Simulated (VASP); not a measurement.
# BaTiO3 (Pm-3m) in VASP: single point with PBE

Aim: the single point of BaTiO3 with PBE.

All numbers are computed with VASP 6.6.1; they aren't measurements. Logs are shortened: lines on timing, memory, paths and dates and some standing lists are left out, and cuts for length are marked.

### Step 1. The cell of the first run

It takes space group Pm-3m (No. 221, cubic). The conventional cell has a = 3.994 Å, b = 3.994 Å, c = 3.994 Å, α = 90.00°, β = 90.00°, γ = 90.00°. Ba (site symmetry m-3m) has 12 O at 2.82 Å and 8 Ti at 3.46 Å within 3.7 Å. Within 2.6 Å of Ti (site symmetry m-3m) lie 6 O at 2.00 Å. O (site symmetry 4/mmm) has 2 Ti at 2.00 Å within 2.6 Å.

### Step 2. Single point, PBE

Input file INCAR:

```
SYSTEM = BaTiO3
ALGO = Normal
EDIFF = 1E-6
ENCUT = 600
GGA = PE
GGA_COMPAT = .FALSE.
ISIF = 2
ISMEAR = 0
LASPH = .TRUE.
LCHARG = .TRUE.
LELF = .TRUE.
LREAL = .FALSE.
LVHAR = .TRUE.
LWAVE = .FALSE.
NBANDS = 28
NELM = 120
PREC = Accurate
SIGMA = 0.01
```

Input file KPOINTS:

```
k-points
0
G
  10 10 10
  0 0 0
```

Input file POSCAR:

```
BaTiO3
1.0
    3.9940965204      0.0000000000      0.0000000000
    0.0000000000      3.9940965204      0.0000000000
    0.0000000000      0.0000000000      3.9940965204
Ba Ti O
1 1 3
Direct
    0.0000000000      0.0000000000      0.0000000000
    0.5000000000      0.5000000000      0.5000000000
    0.5000000000      0.5000000000      0.0000000000
    0.5000000000      0.0000000000      0.5000000000
    0.0000000000      0.5000000000      0.5000000000
```

Potentials or basis: VASP PAW PBE potentials, release 64 (Ba_sv, Ti_sv, O).

Run with:

```bash
> cat potpaw_PBE.64/Ba_sv/POTCAR potpaw_PBE.64/Ti_sv/POTCAR potpaw_PBE.64/O/POTCAR > POTCAR
> mpirun -np 1 vasp_std > vasp.out
```

OUTCAR:

```text
SYSTEM = BaTiO3
   EDIFF = 1E-6
   ENCUT = 600
   GGA = PE
   ISIF = 2
   ISMEAR = 0
   LASPH = .TRUE.
   LREAL = .FALSE.
   NELM = 120
   PREC = Accurate

 ion  position               nearest neighbor table
   1  0.000  0.000  0.000-   3 2.82   4 2.82   5 2.82   4 2.82   5 2.82   3 2.82   5 2.82   5 2.82
                             3 2.82   4 2.82   4 2.82   3 2.82   2 3.46   2 3.46   2 3.46   2 3.46
   2  0.500  0.500  0.500-   3 2.00   4 2.00   5 2.00   3 2.00   4 2.00   5 2.00   1 3.46   1 3.46
                             1 3.46   1 3.46   1 3.46   1 3.46   1 3.46   1 3.46
   3  0.500  0.500  0.000-   2 2.00   2 2.00   1 2.82   1 2.82   1 2.82   1 2.82
   4  0.500  0.000  0.500-   2 2.00   2 2.00   1 2.82   1 2.82   1 2.82   1 2.82
   5  0.000  0.500  0.500-   2 2.00   2 2.00   1 2.82   1 2.82   1 2.82   1 2.82

  LATTYP: Found a simple cubic cell.
 ALAT       =     3.9940965204

  Lattice vectors:

 A1 = (   3.9940965204,   0.0000000000,   0.0000000000)
 A2 = (   0.0000000000,   3.9940965204,   0.0000000000)
 A3 = (   0.0000000000,   0.0000000000,   3.9940965204)

Analysis of symmetry for initial positions (statically):
=====================================================================
 Subroutine PRICEL returns:
 Original cell was already a primitive cell.

 Routine SETGRP: Setting up the symmetry group for a
 simple cubic supercell.

 Subroutine GETGRP returns: Found 48 space group operations
 (whereof 48 operations were pure point group operations)
 out of a pool of 48 trial point group operations.

The static configuration has the point symmetry O_h .

Analysis of symmetry for dynamics (positions and initial velocities):
=====================================================================
 Subroutine PRICEL returns:
 Original cell was already a primitive cell.

 Routine SETGRP: Setting up the symmetry group for a
 simple cubic supercell.

 Subroutine GETGRP returns: Found 48 space group operations
 (whereof 48 operations were pure point group operations)
 out of a pool of 48 trial point group operations.

The dynamic configuration has the point symmetry O_h .

 Subroutine INISYM returns: Found 48 space group operations
 (whereof 48 operations are pure point group operations),
 and found     1 'primitive' translations

----------------------------------------------------------------------------------------

                                     Primitive cell

  volume of cell :      63.7171

  direct lattice vectors                    reciprocal lattice vectors
     3.994096520  0.000000000  0.000000000     0.250369513  0.000000000  0.000000000
     0.000000000  3.994096520  0.000000000     0.000000000  0.250369513  0.000000000
     0.000000000  0.000000000  3.994096520     0.000000000  0.000000000  0.250369513

  length of vectors
     3.994096520  3.994096520  3.994096520     0.250369513  0.250369513  0.250369513

  position of ions in fractional coordinates (direct lattice)
     0.000000000  0.000000000  0.000000000
     0.500000000  0.500000000  0.500000000
     0.500000000  0.500000000  0.000000000
     0.500000000  0.000000000  0.500000000
     0.000000000  0.500000000  0.500000000

  ion indices of the primitive-cell ions
   primitive index   ion index
                 1           1
                 2           2
                 3           3
                 4           4
                 5           5

----------------------------------------------------------------------------------------

 KPOINTS: k-points

Automatic generation of k-mesh.
 Grid dimensions read from file:
 generate k-points for:   10   10   10

 Generating k-lattice:

  Cartesian coordinates                     Fractional coordinates (reciprocal lattice)
     0.025036951  0.000000000  0.000000000     0.100000000  0.000000000  0.000000000
     0.000000000  0.025036951  0.000000000     0.000000000  0.100000000  0.000000000
     0.000000000  0.000000000  0.025036951     0.000000000  0.000000000  0.100000000

  Length of vectors
     0.025036951  0.025036951  0.025036951

  Shift w.r.t. Gamma in fractional coordinates (k-lattice)
     0.000000000  0.000000000  0.000000000

 Subroutine IBZKPT returns following result:
 ===========================================

 Found     56 irreducible k-points:

 Following reciprocal coordinates:
            Coordinates               Weight
  0.000000  0.000000  0.000000      1.000000
  0.100000  0.000000  0.000000      6.000000
  0.200000  0.000000  0.000000      6.000000
  0.300000  0.000000  0.000000      6.000000
  0.400000  0.000000  0.000000      6.000000
  0.500000  0.000000  0.000000      3.000000
[... 16 lines left out ...]
  0.200000  0.100000  0.100000     24.000000
  0.300000  0.100000  0.100000     24.000000
 [... further k-points ...]
   k-points           NKPTS =     56   k-points in BZ     NKDIM =     56   number of bands    NBANDS=     28
   number of dos      NEDOS =    301   number of ions     NIONS =      5
   total plane-waves  NPLWV =  32768
   dimension x,y,z NGX =    32 NGY =   32 NGZ =   32
   dimension x,y,z NGXF=    64 NGYF=   64 NGZF=   64
   ions per type =               1   1   3
   NGX,Y,Z   is equivalent  to a cutoff of  13.32, 13.32, 13.32 a.u.
   NGXF,Y,Z  is equivalent  to a cutoff of  26.64, 26.64, 26.64 a.u.
 SYSTEM =  BaTiO3
   PREC   = accura    normal or accurate (medium, high low for compatibility)
   ISTART =      0    job   : 0-new  1-cont  2-samecut
   ICHARG =      2    charge: 1-file 2-atom 10-const
   ISPIN  =      1    spin polarized calculation?
   LNONCOLLINEAR =      F non collinear calculations
   LSORBIT =      F    spin-orbit coupling
   LASPH  =      T    aspherical Exc in radial PAW
   ENCUT  =  600.0 eV  44.10 Ry    6.64 a.u.   7.98  7.98  7.98*2*pi/ulx,y,z
   NELM   =    120;   NELMIN=  2; NELMDL= -5     # of ELM steps
   EDIFF  = 0.1E-05   stopping-criterion for ELM
   LREAL  =      F    real-space projection
   EDIFFG = 0.1E-04   stopping-criterion for IOM
   NSW    =      0    number of steps for IOM
   IBRION =     -1    ionic relax: 0-MD 1-quasi-New 2-CG
   NFREE  =      0    steps in history (QN), initial steepest desc. (CG)
   ISIF   =      2    stress and relaxation
   ISYM   =      2    0-nonsym 1-usesym 2-fastsym
   POTIM  = 0.5000    time-step for ionic-motion
   TEBEG  =    0.0;   TEEND  =   0.0 temperature during run
   PSTRESS=    0.0 pullay stress
   NELECT =      40.0000    total number of electrons
   NUPDOWN=      -1.0000    fix difference up-down
   EMIN   =  10.00;   EMAX   =-10.00  energy-range for DOS
   EFERMI =   0.00;   METHOD = LEGACY
   ISMEAR =     0;   SIGMA  =   0.01  broadening in eV -4-tet -1-fermi 0-gaus
   EFERMI_NEDOS =   21; number of points for ismear=-14 and -15
   IALGO  =     38    algorithm
   IMIX   =      4    mixing-type and parameters
     AMIX     =   0.40;   BMIX     =  1.00
     AMIX_MAG =   1.60;   BMIX_MAG =  1.00
  volume/ion in A,a.u.               =      12.74        86.00
  Fermi-wavevector in a.u.,A,eV,Ry     =   1.401768  2.648958 26.734832  1.964955
  Thomas-Fermi vector in A             =   2.524597
   LORBIT       =      0    0 simple, 1 ext, 2 COOP (PROOUT), +10 PAW based schemes
   GGA     = PE    functional components
   LHFCALC =     F    Hartree Fock is set to
   AEXX    =    0.0000 exact exchange contribution
   IVDW    =     0    specifies the selected vdW correction
   LEPSILON=     F    determine dielectric tensor
   LRPA    =     F    only Hartree local field effects (RPA)
 non-spin polarized calculation
 Gauss-broadening in eV      SIGMA  =   0.01
  energy-cutoff  :      600.00
  volume of cell :       63.72
 maximum number of plane-waves:      2176
 NGX is ok and might be reduce to    32
   NGX = 15   NGY = 15   NGZ = 15

 number of electron      39.9999992 magnetization

 Free energy of the ion-electron system (eV)
  ---------------------------------------------------
  ext. energy  EPLUGINS =         0.00000000
  ---------------------------------------------------
  free energy    TOTEN  =       -39.96189231 eV

  energy without entropy =      -39.96189231  energy(sigma->0) =      -39.96189231

 E-fermi :   4.0183     XC(G=0): -11.2932

 val. band max:        3.8809645554   @ k =   0.5000   0.5000   0.5000
 cond. band min:       5.6411831012   @ k =   0.0000   0.0000   0.0000
 fundamental gap:      1.7602185459
 Fermi energy:         4.0182746870

 k-point     1 :       0.0000    0.0000    0.0000
  band No.  band energies     occupation
      1     -52.7273      2.00000
      2     -28.9421      2.00000
      3     -28.9421      2.00000
      4     -28.9421      2.00000
      5     -20.9164      2.00000
      6     -13.0268      2.00000
[... 20 lines left out ...]
     27       8.9397      0.00000
     28      11.3369      0.00000

 k-point     2 :       0.1000    0.0000    0.0000
  band No.  band energies     occupation
      1     -52.7272      2.00000
      2     -28.9473      2.00000
      3     -28.9419      2.00000
      4     -28.9419      2.00000
      5     -20.9048      2.00000
      6     -13.0309      2.00000
[... 20 lines left out ...]
     27       9.1411      0.00000
     28      11.5797      0.00000

 k-point     3 :       0.2000    0.0000    0.0000
  band No.  band energies     occupation
      1     -52.7270      2.00000
      2     -28.9609      2.00000
      3     -28.9414      2.00000
      4     -28.9414      2.00000
      5     -20.8743      2.00000
      6     -13.0670      2.00000
[... 20 lines left out ...]
     27       9.6987      0.00000
     28      12.2670      0.00000

 k-point     4 :       0.3000    0.0000    0.0000
  band No.  band energies     occupation
      1     -52.7266      2.00000
      2     -28.9776      2.00000
      3     -28.9408      2.00000
      4     -28.9408      2.00000
      5     -20.8360      2.00000
      6     -13.1488      2.00000
[... 20 lines left out ...]
     27      10.4730      0.00000
     28      12.2293      0.00000

 k-point     5 :       0.4000    0.0000    0.0000
  band No.  band energies     occupation
      1     -52.7264      2.00000
      2     -28.9910      2.00000
      3     -28.9403      2.00000
      4     -28.9403      2.00000
      5     -20.8046      2.00000
      6     -13.2318      2.00000
[... 20 lines left out ...]
     27      11.2031      0.00000
     28      12.1409      0.00000

 k-point     6 :       0.5000    0.0000    0.0000
  band No.  band energies     occupation
      1     -52.7263      2.00000
      2     -28.9961      2.00000
      3     -28.9401      2.00000
      4     -28.9401      2.00000
      5     -20.7924      2.00000
      6     -13.2658      2.00000
[... 463 lines left out ...]
      5     -20.7134      2.00000
      6     -12.6742      2.00000
[... 20 lines left out ...]
     27      12.1332      0.00000
     28      13.8039      0.00000

 k-point    22 :       0.1000    0.1000    0.1000
  band No.  band energies     occupation
      1     -52.7270      2.00000
      2     -28.9472      2.00000
      3     -28.9468      2.00000
      4     -28.9468      2.00000
      5     -20.8829      2.00000
      6     -13.0218      2.00000
[... 20 lines left out ...]
     27       9.5023      0.00000
     28      11.8455      0.00000

 k-point    23 :       0.2000    0.1000    0.1000
  band No.  band energies     occupation
      1     -52.7268      2.00000
      2     -28.9604      2.00000
      3     -28.9465      2.00000
      4     -28.9462      2.00000
      5     -20.8543      2.00000
      6     -13.0282      2.00000
[... 20 lines left out ...]
     27      10.0360      0.00000
     28      12.1435      0.00000

 k-point    24 :       0.3000    0.1000    0.1000
  band No.  band energies     occupation
      1     -52.7264      2.00000
      2     -28.9770      2.00000
      3     -28.9458      2.00000
      4     -28.9456      2.00000
      5     -20.8185      2.00000
      6     -13.0787      2.00000
[... 20 lines left out ...]
     27      10.7906      0.00000
     28      12.4276      0.00000

 [... further k-points ...]

------------------------ aborting loop because EDIFF is reached ----------------------------------------

  FORCE on cell =-STRESS in cart. coord.  units (eV):
  Direction    XX          YY          ZZ          XY          YZ          ZX
  --------------------------------------------------------------------------------------
  -------------------------------------------------------------------------------------
  Total        1.9258619      1.9258619      1.9258619      0.0000000     -0.0000000      0.0000000
  in kB       48.4261616     48.4261616     48.4261616      0.0000000     -0.0000000      0.0000000
  external PRESSURE =      48.4261616 kB  Pullay stress =       0.0000000 kB

 VOLUME and BASIS-vectors are now :
 -----------------------------------------------------------------------------
  energy-cutoff  :      600.00
  volume of cell :       63.72
      direct lattice vectors                 reciprocal lattice vectors
     3.994096520  0.000000000  0.000000000     0.250369513  0.000000000  0.000000000
     0.000000000  3.994096520  0.000000000     0.000000000  0.250369513  0.000000000
     0.000000000  0.000000000  3.994096520     0.000000000  0.000000000  0.250369513

 POSITION                                       TOTAL-FORCE (eV/Angst)
 -----------------------------------------------------------------------------------
      0.00000      0.00000      0.00000         0.000000      0.000000      0.000000
      1.99705      1.99705      1.99705         0.000000      0.000000      0.000000
      1.99705      1.99705      0.00000         0.000000      0.000000      0.000000
      1.99705      0.00000      1.99705         0.000000      0.000000      0.000000
      0.00000      1.99705      1.99705         0.000000      0.000000      0.000000
 -----------------------------------------------------------------------------------
    total drift:                                0.000000     -0.000000     -0.000000

  FREE ENERGIE OF THE ION-ELECTRON SYSTEM (eV)
  ---------------------------------------------------
  free  energy   TOTEN  =       -39.9618923076 eV

  energy  without entropy=      -39.9618923076  energy(sigma->0) =      -39.96189231
```

Wall time 70 s (1 thread of Intel Xeon (Emerald Rapids), shared host); peak memory 0.26 GiB.

Results:

```yaml
Free_energy: -39.9619 eV
Pressure: 4.8 GPa
Band_gap_on_the_k_mesh: 1.76 eV (least direct gap 1.90 eV)
```

Caveat: the cell stands under pressure; spin-orbit coupling is left out, which moves the levels of the heavy elements.
